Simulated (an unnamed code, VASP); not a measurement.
Al3Cu: VASP beside the unnamed code

File INCAR:

```
ALGO = Fast
EDIFF = 1E-6
ENCUT = 520
GGA = PS
ISIF = 2
ISMEAR = 0
LASPH = T
LCHARG = T
LELF = T
LREAL = F
LVHAR = T
LWAVE = F
NBANDS = 18
NELM = 60
PREC = Accurate
SIGMA = 0.3
```

Contents of KPOINTS:

```
k-points
0
Gamma
  16 16 6
```

POSCAR

```
Al3Cu
1.0
    2.7784054294      0.0000000000      0.0000000000
    0.0000000000      2.7784054294      0.0000000000
    0.0000000000      0.0000000000      7.5134034100
Al Cu
3 1
Direct
    0.0000000000      0.0000000000      0.5000000000
    0.5000000000      0.5000000000      0.2261155100
    0.5000000000      0.5000000000      0.7738844900
    0.0000000000      0.0000000000      0.0000000000
```

Input for the unnamed code:

```yaml
crystal:
  lattice:
    - [2.7784054294, 0.0, 0.0]
    - [0.0, 2.7784054294, 0.0]
    - [0.0, 0.0, 7.51340341]
  atoms:
    - { symbol: Al, position: [0.0, 0.0, 0.5] }
    - { symbol: Al, position: [0.5, 0.5, 0.22611551] }
    - { symbol: Al, position: [0.5, 0.5, 0.77388449] }
    - { symbol: Cu, position: [0.0, 0.0, 0.0] }
basis:
  ecutwfc: 420
kpoints:
  mp_grid: { grid: [16, 16, 6] }
hamiltonian:
  xc: pbesol
scf:
  occupations: { method: gaussian, width: 0.3 }
output:
  forces: true
  stress: true
  eigenvalues: true
```

Alike in both runs: task single point; functional PBEsol; k mesh 16 × 16 × 6; occupations gaussian, width 0.3 eV; no spin polarisation.

```csv
,VASP,unnamed code
version,VASP 6.6.1,unnamed code
potentials or method,"VASP PAW PBE potentials, release 64 (Al, Cu)","scalar-relativistic, plane waves, PAW"
plane-wave cutoff (eV),520,420
valence electrons in the cell,20,28
```

The unnamed code gave:

```
gap on the k mesh at the Fermi level (eV)                     : none
pressure (GPa)                                                : 1.0
traceless stress, the component that is largest in VASP (GPa) : 0.47
rms of the force components (eV/Å)                            : 0.084
```

What did VASP give for the same quantities?

gap on the k mesh at the Fermi level (eV): none; pressure (GPa): 1.1; traceless stress, the component that is largest in VASP (GPa): 0.46; rms of the force components (eV/Å): 0.075.

VASP's potentials were made for PBE, not for PBEsol. Atom by atom the forces differ by 0.009 eV/Å (rms over components). A gap of «none» marks a metal or a gap that the smearing closes. VASP's potentials hold 20 valence electrons a cell and the unnamed code's 28, so a difference there can come from the potentials and not from the codes.

How long it took:

- unnamed code: 20 s of wall time on 1 thread of an Intel Xeon Platinum 8259CL (Skylake/Cascade Lake), started by `dft run input.yaml --threads 1 --pin off --max-ram 2560MiB --backend cpu --events-out ev --progress --plain --runs-dir out`.

Each time is that of a single run on a shared host, so it is rough. A time includes anything else that the run computed. The unnamed code was a development build. These times show the scale of the cost.
